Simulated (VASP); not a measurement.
# ZnSe (F-43m) in VASP: settings compared

Aim: see how the results for ZnSe move with the level of theory and the settings. Levels: r2SCAN, PBEsol. Tasks: single point.

Program: VASP 6.6.1. These are calculated values, not measurements. Logs are shortened: lines on timing, memory, paths and dates and some standing lists are left out, and cuts for length are marked.

**1. The cell of the first run**

It takes space group F-43m (No. 216, cubic). The conventional cell has a = 5.633 Å, b = 5.633 Å, c = 5.633 Å, α = 90.00°, β = 90.00°, γ = 90.00°. Within 3.2 Å of Zn (site symmetry -43m) lie 4 Se at 2.44 Å. Within 3.2 Å of Se (site symmetry -43m) lie 4 Zn at 2.44 Å.

**2. Single point, r2SCAN**

Input file POSCAR:

```
ZnSe
1.0
    2.8166860000      2.8166860000      0.0000000000
   -2.8166860000      2.8166860000      0.0000000000
    0.0000000000      0.0000000000      5.6333730000
Zn Se
2 2
Direct
    0.0000000000      0.0000000000      0.0000000000
    0.5000000000      0.5000000000      0.5000000000
    0.5000000000      0.0000000000      0.2500000000
    0.0000000000      0.5000000000      0.7500000000
```

Input file INCAR.step1:

```
  ALGO = Normal
  EDIFF = 1E-5
  ENCUT = 440
  GGA = PE
  GGA_COMPAT = False
  ISMEAR = -1
  LASPH = True
  LCHARG = False
  LREAL = False
  LWAVE = True
  NBANDS = 26
  NELM = 120
  PREC = Accurate
  SIGMA = 0.05
```

Input file INCAR.step2:

```
  ALGO = Normal
  EDIFF = 1E-6
  ENCUT = 440
  GGA_COMPAT = False
  ISIF = 2
  ISMEAR = -1
  ISTART = 1
  LASPH = True
  LCHARG = True
  LELF = True
  LMIXTAU = True
  LREAL = False
  LVHAR = True
  LWAVE = False
  METAGGA = R2SCAN
  NBANDS = 26
  NELM = 120
  PREC = Accurate
  SIGMA = 0.05
```

Input file KPOINTS:

```
k-points
0
Gamma
  4 4 2
```

Potentials or basis: VASP PAW PBE potentials, release 64 (Zn, Se).

The run is started by

```console
cat potpaw_PBE.64/Zn/POTCAR potpaw_PBE.64/Se/POTCAR > POTCAR
cp INCAR.step1 INCAR
mpirun -np 1 vasp_std > vasp.out
cp INCAR.step2 INCAR
mpirun -np 1 vasp_std > vasp.out
```

OUTCAR:

```text
EDIFF = 1E-6
   ENCUT = 440
   ISIF = 2
   ISMEAR = -1
   ISTART = 1
   LASPH = True
   LREAL = False
   METAGGA = R2SCAN
   NELM = 120
   PREC = Accurate

 ion  position               nearest neighbor table
   1  0.000  0.000  0.000-   3 2.44   4 2.44   4 2.44   3 2.44
   2  0.500  0.500  0.500-   3 2.44   4 2.44   3 2.44   4 2.44
   3  0.500  0.000  0.250-   1 2.44   2 2.44   2 2.44   1 2.44
   4  0.000  0.500  0.750-   1 2.44   2 2.44   1 2.44   2 2.44

  LATTYP: Found a simple tetragonal cell.
 ALAT       =     3.9833955421
 C/A-ratio  =     1.4142138134

  Lattice vectors:

 A1 = (   2.8166860000,   2.8166860000,   0.0000000000)
 A2 = (  -2.8166860000,   2.8166860000,   0.0000000000)
 A3 = (   0.0000000000,   0.0000000000,   5.6333730000)

Analysis of symmetry for initial positions (statically):
=====================================================================
 Subroutine PRICEL returns following result:

  LATTYP: Found a face centered cubic cell.
 ALAT       =     5.6333725000

  Lattice vectors:

 A1 = (   0.0000000000,  -2.8166860000,  -2.8166865000)
 A2 = (   2.8166860000,   0.0000000000,  -2.8166865000)
 A3 = (   2.8166860000,  -2.8166860000,   0.0000000000)

   2 primitive cells build up your supercell.

 Routine SETGRP: Setting up the symmetry group for a
 simple tetragonal supercell.

 Subroutine GETGRP returns: Found  8 space group operations
 (whereof  8 operations were pure point group operations)
 out of a pool of 16 trial point group operations.

The static configuration has the point symmetry D_2d.

Analysis of symmetry for dynamics (positions and initial velocities):
=====================================================================
 Subroutine PRICEL returns following result:

  LATTYP: Found a face centered cubic cell.
 ALAT       =     5.6333725000

  Lattice vectors:

 A1 = (   0.0000000000,  -2.8166860000,  -2.8166865000)
 A2 = (   2.8166860000,   0.0000000000,  -2.8166865000)
 A3 = (   2.8166860000,  -2.8166860000,   0.0000000000)

   2 primitive cells build up your supercell.

 Routine SETGRP: Setting up the symmetry group for a
 simple tetragonal supercell.

 Subroutine GETGRP returns: Found  8 space group operations
 (whereof  8 operations were pure point group operations)
 out of a pool of 16 trial point group operations.

The dynamic configuration has the point symmetry D_2d.

 Subroutine INISYM returns: Found  8 space group operations
 (whereof  8 operations are pure point group operations),
 and found     2 'primitive' translations

----------------------------------------------------------------------------------------

                                     Primitive cell

  volume of cell :      44.6936

  direct lattice vectors                    reciprocal lattice vectors
     0.000000000 -2.816686000 -2.816686500    -0.177513574 -0.177513574 -0.177513543
     2.816686000  0.000000000 -2.816686500     0.177513574  0.177513574 -0.177513543
     2.816686000 -2.816686000  0.000000000     0.177513574 -0.177513574  0.177513543

  length of vectors
     3.983395896  3.983395896  3.983395542     0.307462512  0.307462512  0.307462512

  position of ions in fractional coordinates (direct lattice)
     0.000000000  0.000000000  0.000000000
     0.250000000  0.250000000  0.250000000

  ion indices of the primitive-cell ions
   primitive index   ion index
                 1           1
                 2           3

----------------------------------------------------------------------------------------

 KPOINTS: k-points

Automatic generation of k-mesh.
 Grid dimensions read from file:
 generate k-points for:    4    4    2

 Generating k-lattice:

  Cartesian coordinates                     Fractional coordinates (reciprocal lattice)
     0.044378394  0.044378394  0.000000000     0.250000000  0.000000000  0.000000000
    -0.044378394  0.044378394  0.000000000     0.000000000  0.250000000  0.000000000
     0.000000000  0.000000000  0.088756771     0.000000000  0.000000000  0.500000000

  Length of vectors
     0.062760526  0.062760526  0.088756771

  Shift w.r.t. Gamma in fractional coordinates (k-lattice)
     0.000000000  0.000000000  0.000000000

 Subroutine IBZKPT returns following result:
 ===========================================

 Found     12 irreducible k-points:

 Following reciprocal coordinates:
            Coordinates               Weight
  0.000000  0.000000  0.000000      1.000000
  0.250000  0.000000  0.000000      4.000000
  0.500000  0.000000  0.000000      2.000000
  0.250000  0.250000  0.000000      4.000000
  0.500000  0.250000  0.000000      4.000000
  0.500000  0.500000  0.000000      1.000000
  0.000000  0.000000  0.500000      1.000000
  0.250000  0.000000  0.500000      4.000000
  0.500000  0.000000  0.500000      2.000000
  0.250000  0.250000  0.500000      4.000000
  0.500000  0.250000  0.500000      4.000000
  0.500000  0.500000  0.500000      1.000000
   k-points           NKPTS =     12   k-points in BZ     NKDIM =     12   number of bands    NBANDS=     26
   number of dos      NEDOS =    301   number of ions     NIONS =      4
   total plane-waves  NPLWV =  31360
   dimension x,y,z NGX =    28 NGY =   28 NGZ =   40
   dimension x,y,z NGXF=    56 NGYF=   56 NGZF=   80
   ions per type =               2   2
   NGX,Y,Z   is equivalent  to a cutoff of  11.69, 11.69, 11.80 a.u.
   NGXF,Y,Z  is equivalent  to a cutoff of  23.37, 23.37, 23.61 a.u.
 SYSTEM =  unknown system
   PREC   = accura    normal or accurate (medium, high low for compatibility)
   ISTART =      1    job   : 0-new  1-cont  2-samecut
   ICHARG =      0    charge: 1-file 2-atom 10-const
   ISPIN  =      1    spin polarized calculation?
   LNONCOLLINEAR =      F non collinear calculations
   LSORBIT =      F    spin-orbit coupling
   LASPH  =      T    aspherical Exc in radial PAW
   ENCUT  =  440.0 eV  32.34 Ry    5.69 a.u.   6.81  6.81  9.63*2*pi/ulx,y,z
   NELM   =    120;   NELMIN=  2; NELMDL=  0     # of ELM steps
   EDIFF  = 0.1E-05   stopping-criterion for ELM
   LREAL  =      F    real-space projection
   EDIFFG = 0.1E-04   stopping-criterion for IOM
   NSW    =      0    number of steps for IOM
   IBRION =     -1    ionic relax: 0-MD 1-quasi-New 2-CG
   NFREE  =      0    steps in history (QN), initial steepest desc. (CG)
   ISIF   =      2    stress and relaxation
   ISYM   =      2    0-nonsym 1-usesym 2-fastsym
   POTIM  = 0.5000    time-step for ionic-motion
   TEBEG  =    0.0;   TEEND  =   0.0 temperature during run
   PSTRESS=    0.0 pullay stress
   NELECT =      36.0000    total number of electrons
   NUPDOWN=      -1.0000    fix difference up-down
   EMIN   =  10.00;   EMAX   =-10.00  energy-range for DOS
   EFERMI =   0.00;   METHOD = LEGACY
   ISMEAR =    -1;   SIGMA  =   0.05  broadening in eV -4-tet -1-fermi 0-gaus
   EFERMI_NEDOS =   21; number of points for ismear=-14 and -15
   IALGO  =     38    algorithm
   IMIX   =      4    mixing-type and parameters
     AMIX     =   0.40;   BMIX     =  1.00
     AMIX_MAG =   1.60;   BMIX_MAG =  1.00
  volume/ion in A,a.u.               =      22.35       150.80
  Fermi-wavevector in a.u.,A,eV,Ry     =   1.208975  2.284631 19.886544  1.461620
  Thomas-Fermi vector in A             =   2.344566
   LORBIT       =      0    0 simple, 1 ext, 2 COOP (PROOUT), +10 PAW based schemes
   METAGGA = R2SCAN    functional components
   LHFCALC =     F    Hartree Fock is set to
   AEXX    =    0.0000 exact exchange contribution
   IVDW    =     0    specifies the selected vdW correction
   LEPSILON=     F    determine dielectric tensor
   LRPA    =     F    only Hartree local field effects (RPA)
 non-spin polarized calculation
  energy-cutoff  :      440.00
  volume of cell :       89.39
 maximum number of plane-waves:      1920
 NGX is ok and might be reduce to    28

 number of electron      36.0000037 magnetization

 Free energy of the ion-electron system (eV)
  ---------------------------------------------------
  ext. energy  EPLUGINS =         0.00000000
  ---------------------------------------------------
  free energy    TOTEN  =       -49.75861738 eV

  energy without entropy =      -49.75861738  energy(sigma->0) =      -49.75861738

 E-fermi :   2.4605     XC(G=0): -10.0053

 val. band max:        1.4664625605   @ k =   0.0000   0.0000   0.0000
 cond. band min:       3.4091327482   @ k =   0.0000   0.0000   0.0000
 fundamental gap:      1.9426701877
 Fermi energy:         2.4604750725

 k-point     1 :       0.0000    0.0000    0.0000
  band No.  band energies     occupation
      1     -12.3679      2.00000
      2     -11.2299      2.00000
      3      -5.3034      2.00000
      4      -5.3029      2.00000
      5      -5.3029      2.00000
      6      -5.2577      2.00000
[... 18 lines left out ...]
     25      12.1279      0.00000
     26      13.1184      0.00000

 k-point     2 :       0.2500    0.0000    0.0000
  band No.  band energies     occupation
      1     -12.0939      2.00000
      2     -11.2519      2.00000
      3      -5.2782      2.00000
      4      -5.2644      2.00000
      5      -5.2485      2.00000
      6      -5.1995      2.00000
[... 18 lines left out ...]
     25      11.1682      0.00000
     26      11.4265      0.00000

 k-point     3 :       0.5000    0.0000    0.0000
  band No.  band energies     occupation
      1     -11.5407      2.00000
      2     -11.5407      2.00000
      3      -5.1908      2.00000
      4      -5.1908      2.00000
      5      -5.1734      2.00000
      6      -5.1734      2.00000
[... 224 lines left out ...]
 k-point    11 :       0.5000    0.2500    0.5000
  band No.  band energies     occupation
      1     -11.3777      2.00000
      2     -11.3777      2.00000
      3      -5.1848      2.00000
      4      -5.1848      2.00000
      5      -5.1459      2.00000
      6      -5.1459      2.00000
[... 18 lines left out ...]
     25      10.7584      0.00000
     26      10.7584      0.00000

 k-point    12 :       0.5000    0.5000    0.5000
  band No.  band energies     occupation
      1     -11.2249      2.00000
      2     -11.2249      2.00000
      3      -5.1687      2.00000
      4      -5.1687      2.00000
      5      -5.0696      2.00000
      6      -5.0696      2.00000
[... 18 lines left out ...]
     25       9.6680      0.00000
     26       9.6680      0.00000

------------------------ aborting loop because EDIFF is reached ----------------------------------------

  FORCE on cell =-STRESS in cart. coord.  units (eV):
  Direction    XX          YY          ZZ          XY          YZ          ZX
  --------------------------------------------------------------------------------------
  -------------------------------------------------------------------------------------
  Total        0.6807607      0.6807607      0.4715668      0.0000000      0.0000000      0.0000000
  in kB       12.2019625     12.2019625      8.4523683      0.0000000      0.0000000      0.0000000
  external PRESSURE =      10.9520978 kB  Pullay stress =       0.0000000 kB

 VOLUME and BASIS-vectors are now :
 -----------------------------------------------------------------------------
  energy-cutoff  :      440.00
  volume of cell :       89.39
      direct lattice vectors                 reciprocal lattice vectors
     2.816686000  2.816686000  0.000000000     0.177513574  0.177513574  0.000000000
    -2.816686000  2.816686000  0.000000000    -0.177513574  0.177513574  0.000000000
     0.000000000  0.000000000  5.633373000     0.000000000  0.000000000  0.177513543

 POSITION                                       TOTAL-FORCE (eV/Angst)
 -----------------------------------------------------------------------------------
      0.00000      0.00000      0.00000         0.000000      0.000000      0.000000
      0.00000      2.81669      2.81669         0.000000      0.000000     -0.000000
      1.40834      1.40834      1.40834        -0.000000     -0.000000      0.000000
     -1.40834      1.40834      4.22503        -0.000000     -0.000000      0.000000
 -----------------------------------------------------------------------------------
    total drift:                               -0.000000      0.000000      0.000000

  FREE ENERGIE OF THE ION-ELECTRON SYSTEM (eV)
  ---------------------------------------------------
  free  energy   TOTEN  =       -49.7586173825 eV

  energy  without entropy=      -49.7586173817  energy(sigma->0) =      -49.75861738
```

It used 90 s of CPU time on 1 thread of Intel Xeon 8481C, with other jobs on the host.

What came out:

```
Free energy            : -49.7586 eV
Pressure               : 1.1 GPa
Band gap on the k mesh : 1.94 eV
```

Caveat: the k points lie up to 0.56 Å⁻¹ apart; the PAW data sets were made with another functional, which shifts forces and pressure a little.

**3. Single point, PBEsol**

Input file INCAR:

```
SYSTEM = ZnSe
ALGO = Normal
EDIFF = 1E-6
ENCUT = 400
GGA = PS
GGA_COMPAT = .FALSE.
ISIF = 2
ISMEAR = -1
LASPH = .TRUE.
LCHARG = .FALSE.
LREAL = .FALSE.
LWAVE = .FALSE.
NBANDS = 26
NELM = 120
PREC = Accurate
SIGMA = 0.05
```

Input file KPOINTS:

```
k-points
0
G
  6 6 4
  0 0 0
```

POSCAR is that of step 2.

Potentials or basis: VASP PAW PBE potentials, release 64 (Zn, Se).

The run is started by

```console
cat potpaw_PBE.64/Zn/POTCAR potpaw_PBE.64/Se/POTCAR > POTCAR
mpirun -np 1 vasp_std > vasp.out
```

OUTCAR:

```text
SYSTEM = ZnSe
   EDIFF = 1E-6
   ENCUT = 400
   GGA = PS
   ISIF = 2
   ISMEAR = -1
   LASPH = .TRUE.
   LREAL = .FALSE.
   NELM = 120
   PREC = Accurate

 ion  position               nearest neighbor table
   1  0.000  0.000  0.000-   3 2.44   4 2.44   4 2.44   3 2.44
   2  0.500  0.500  0.500-   3 2.44   4 2.44   3 2.44   4 2.44
   3  0.500  0.000  0.250-   1 2.44   2 2.44   2 2.44   1 2.44
   4  0.000  0.500  0.750-   1 2.44   2 2.44   1 2.44   2 2.44

  LATTYP: Found a simple tetragonal cell.
 ALAT       =     3.9833955421
 C/A-ratio  =     1.4142138134

  Lattice vectors:
[... 908 lines left out ...]
  --------------------------------------------------------------------------------------
  -------------------------------------------------------------------------------------
  Total        0.0359291      0.0359291      0.0066206      0.0000000     -0.0000000      0.0000000
  in kB        0.6439939      0.6439939      0.1186674      0.0000000     -0.0000000      0.0000000
  external PRESSURE =       0.4688850 kB  Pullay stress =       0.0000000 kB

 VOLUME and BASIS-vectors are now :
 -----------------------------------------------------------------------------
  energy-cutoff  :      400.00
  volume of cell :       89.39
      direct lattice vectors                 reciprocal lattice vectors
     2.816686000  2.816686000  0.000000000     0.177513574  0.177513574  0.000000000
    -2.816686000  2.816686000  0.000000000    -0.177513574  0.177513574  0.000000000
     0.000000000  0.000000000  5.633373000     0.000000000  0.000000000  0.177513543

 POSITION                                       TOTAL-FORCE (eV/Angst)
 -----------------------------------------------------------------------------------
      0.00000      0.00000      0.00000         0.000000      0.000000     -0.000000
      0.00000      2.81669      2.81669        -0.000000     -0.000000      0.000000
      1.40834      1.40834      1.40834        -0.000000     -0.000000     -0.000000
     -1.40834      1.40834      4.22503        -0.000000     -0.000000     -0.000000
 -----------------------------------------------------------------------------------
    total drift:                               -0.000000      0.000000      0.000000

  FREE ENERGIE OF THE ION-ELECTRON SYSTEM (eV)
  ---------------------------------------------------
  free  energy   TOTEN  =       -13.5390475532 eV

  energy  without entropy=      -13.5390474059  energy(sigma->0) =      -13.53904748
```

OSZICAR:

```text
N       E                     dE             d eps       ncg     rms          rms(c)
DAV:   1     0.207235454825E+03    0.20724E+03   -0.14532E+04  1560   0.133E+03
DAV:   2     0.498239686900E+01   -0.20225E+03   -0.19377E+03  1604   0.294E+02
DAV:   3    -0.137965653772E+02   -0.18779E+02   -0.18610E+02  1890   0.939E+01
DAV:   4    -0.141474861727E+02   -0.35092E+00   -0.35043E+00  1728   0.129E+01
DAV:   5    -0.141495961355E+02   -0.21100E-02   -0.21097E-02  1858   0.100E+00    0.684E+00
DAV:   6    -0.135648071876E+02    0.58479E+00   -0.14650E+00  2006   0.334E+01    0.525E+00
DAV:   7    -0.135434531769E+02    0.21354E-01   -0.68701E-01  1652   0.527E+00    0.221E+00
DAV:   8    -0.135395747056E+02    0.38785E-02   -0.11020E-02  1746   0.111E+00    0.612E-01
DAV:   9    -0.135389618869E+02    0.61282E-03   -0.36406E-03  1956   0.101E+00    0.102E-01
DAV:  10    -0.135390052794E+02   -0.43393E-04   -0.55304E-04  2126   0.348E-01    0.398E-02
DAV:  11    -0.135390472949E+02   -0.42015E-04   -0.11683E-04  1658   0.776E-02    0.107E-02
DAV:  12    -0.135390474649E+02   -0.16996E-06   -0.21856E-05  2256   0.569E-02    0.576E-03
DAV:  13    -0.135390475532E+02   -0.88344E-07   -0.66438E-06  1640   0.212E-02
   1 F= -.13539048E+02 E0= -.13539047E+02  d E =-.147325E-06
```

stdout:

```text
POSCAR found type information on POSCAR ZnSe
 POSCAR found :  2 types and       4 ions
 scaLAPACK will be used
 -----------------------------------------------------------------------------
|                                                                             |
|                                                                             |
|     You enforced a specific xc type in the INCAR file but a different       |
|     I HOPE YOU KNOW WHAT YOU ARE DOING!                                     |
|                                                                             |
 -----------------------------------------------------------------------------

 LDA part: xc-table for (Slater+PW92), standard interpolation
 POSCAR, INCAR and KPOINTS ok, starting setup
 FFT: planning ... GRIDC
 FFT: planning ... GRID_SOFT
 FFT: planning ... GRID
 WAVECAR not read
 entering main loop
```

Run time: 77 s. Hardware: 1 thread of Intel Xeon (Emerald Rapids), shared host; peak memory 0.2 GiB.

What came out:

```
Free energy            : -13.5390 eV
Pressure               : 0.0 GPa
Band gap on the k mesh : 1.24 eV
```

Levels at points of the mesh, in eV from the valence-band top:
```
           k point  band 16  band 17  band 18  band 19  band 20  band 21
(0.00, 0.00, 0.00)     0.00     0.00     0.00     1.24     2.79     3.37
(0.50, 0.00, 0.00)    -2.65    -0.95    -0.95     4.11     4.11     6.29
(0.50, 0.50, 0.00)    -2.28    -2.28    -2.28     2.79     2.79     3.37
(0.00, 0.00, 0.50)    -1.31    -1.31    -1.31     3.82     3.82     3.97
(0.50, 0.00, 0.50)    -0.90    -0.90    -0.90     2.47     2.47     6.30
(0.50, 0.50, 0.50)    -2.88    -2.79    -2.79     5.36     5.36     5.60
```

Caveat: the PAW data sets were made with another functional, which shifts forces and pressure a little.
